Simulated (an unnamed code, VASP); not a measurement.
**Two plane-wave programs on CuO**

```
Cu O
1.0
     2.87950    0.00000    0.00000
     0.03907    2.87928    0.00000
     0.01750    0.01724    5.17634
Cu O
2 2
Direct
  0.44850 0.00860 0.58820
  0.01950 0.43960 0.00000
  0.04790 0.87880 0.29470
  0.88810 0.01770 0.88170
```

Alike in both runs: task single point; functional PBE; k mesh 8 × 8 × 4; occupations gaussian, width 0.1 eV; no spin polarisation.

|  | VASP | unnamed code |
| --- | --- | --- |
| version | VASP 6.6.1 | unnamed code |
| potentials or method | VASP PAW PBE potentials, release 64 (Cu, O) | scalar-relativistic, plane waves, PAW |
| plane-wave cutoff (eV) | 600 | 420 |
| valence electrons in the cell | 34 | 50 |

|  | VASP | unnamed code | unnamed code less VASP |
| --- | --- | --- | --- |
| gap on the k mesh at the Fermi level (eV) | none | none | - |
| rms of the force components (eV/Å) | 8.114 | 8.262 | +0.1481 |

Atom by atom the forces differ by 0.154 eV/Å (rms over components). A gap of «none» marks a metal or a gap that the smearing closes. VASP's potentials hold 34 valence electrons a cell and the unnamed code's 50, so a difference there can come from the potentials and not from the codes.

How long it took:

|  | VASP | unnamed code |
| --- | --- | --- |
| wall time | not given | 5.2 s |
| run on | 1 core | 1 thread |
| processor | virtual AMD Turin | AMD EPYC 9B45 (Zen 5) |
| launch command | `mpirun -np 1 vasp_std > vasp.out` | `dft run input.yaml --threads 1 --pin off --max-ram 2560MiB --backend cpu --events-out ev --progress --plain --runs-dir out` |

Each run was timed once on a host shared with other jobs, which can slow it. A time includes anything else that the run computed. The unnamed code was a development build.
